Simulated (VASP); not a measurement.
Input of a VASP 6.6.1 run:

INCAR

```
PREC = Accurate
ENCUT = 500
EDIFF = 1E-6
ISMEAR = 0
SIGMA = 0.01
LREAL = F
LASPH = T
NELM = 120
ALGO = Normal
ISIF = 2
LWAVE = F
LCHARG = F
GGA = PE
NBANDS = 15
GGA_COMPAT = F
```

KPOINTS

```
regular mesh
0
Gamma
  6 6 6
```

POSCAR

```
KCl
1.0
    0.0000000000      3.1908128661      3.1908128661
    3.1908128661      0.0000000000      3.1908128661
    3.1908128661      3.1908128661      0.0000000000
K Cl
1 1
Direct
    0.0000000000      0.0000000000      0.0000000000
    0.5000000000      0.5000000000      0.5000000000
```

Potentials or basis: VASP PAW PBE potentials, release 64 (K_sv, Cl).

Command:

```bash
$ cat potpaw_PBE.64/K_sv/POTCAR potpaw_PBE.64/Cl/POTCAR > POTCAR
$ mpirun -np 1 vasp_std > vasp.out
```

Q: Predict the pressure.

A: 0.0 GPa.

Q: Predict the band gap on the k mesh.

A: 5.04 eV.

Timing: the PBE single point behind this (2 atoms in its input) needed 16 s of wall time on one MPI rank of Intel Xeon 8481C. The host was shared with other jobs, which can slow a run.
